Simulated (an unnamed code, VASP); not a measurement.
## Ba2CuSO2: VASP beside the unnamed code

```
CELL_PARAMETERS angstrom
3.99517 0.00000 0.00000
0.00000 3.99517 0.00000
0.00000 0.00000 7.40009
ATOMIC_POSITIONS crystal
Ba 0.50000 0.50000 0.75746
Ba 0.50000 0.50000 0.24254
Cu 0.00000 0.00000 0.50000
S 0.00000 0.00000 0.00000
O 0.00000 0.50000 0.50000
O 0.50000 0.00000 0.50000
```

Alike in both runs: task single point; functional PBEsol; dispersion D3(BJ); k mesh 6 × 6 × 3; occupations fermi-dirac, width 0.1 eV; no spin polarisation.

|  | VASP | unnamed code |
| --- | --- | --- |
| version | VASP 6.6.1 | unnamed code |
| potentials or method | VASP PAW PBE potentials, release 64 (Ba_sv, Cu_sv_GW, S, O), cutoff 820 eV | plane waves, PAW |
| valence electrons in the cell | 57 | 57 |

```csv
,VASP,unnamed code,unnamed code less VASP
pressure (GPa),-5.5,-6.6,-1.16
"traceless stress, the component that is largest in VASP (GPa)",0.39,0.12,-0.265
```

VASP's potentials were made for PBE, not for PBEsol.

Neither program's run includes spin-orbit coupling.
